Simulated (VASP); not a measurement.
Input of a VASP 6.6.1 run:

File INCAR:

```
SYSTEM = Mo
PREC = Accurate
ENCUT = 520
EDIFF = 1E-6
ISMEAR = -1
SIGMA = 0.03
LREAL = .FALSE.
LASPH = .TRUE.
NELM = 80
ALGO = Normal
ISIF = 2
LWAVE = .FALSE.
LCHARG = .FALSE.
GGA = PE
NBANDS = 13
```

The input KPOINTS:

```
Automatic mesh
0
G
  16 16 16
  0 0 0
```

POSCAR

```
Mo
1.0
   -1.6037172796      1.6037172796      1.5800170242
    1.6037172796     -1.6037172796      1.5800170242
    1.5563167688      1.5563167688     -1.5800170242
Mo
1
Direct
    0.0000000000      0.0000000000      0.0000000000
```

Potentials or basis: VASP PAW PBE potentials, release 64 (Mo_sv).

Run with:

```bash
$ cat potpaw_PBE.64/Mo_sv/POTCAR > POTCAR
$ mpirun -np 1 vasp_std > vasp.out
```

(1) What does it give for the band gap on the k mesh?

(2) What does it give for the pressure?

Answers

(1) zero (bands 7 and 8 overlap by 4.88 eV).

(2) 0.7 GPa.

Caveat: the cell differs from its parent crystal (xy shear strain of -3 %).

Cost: the PBE single point behind this took 2.1 min on one MPI rank of Intel Xeon 8259CL. The host was shared with other jobs.
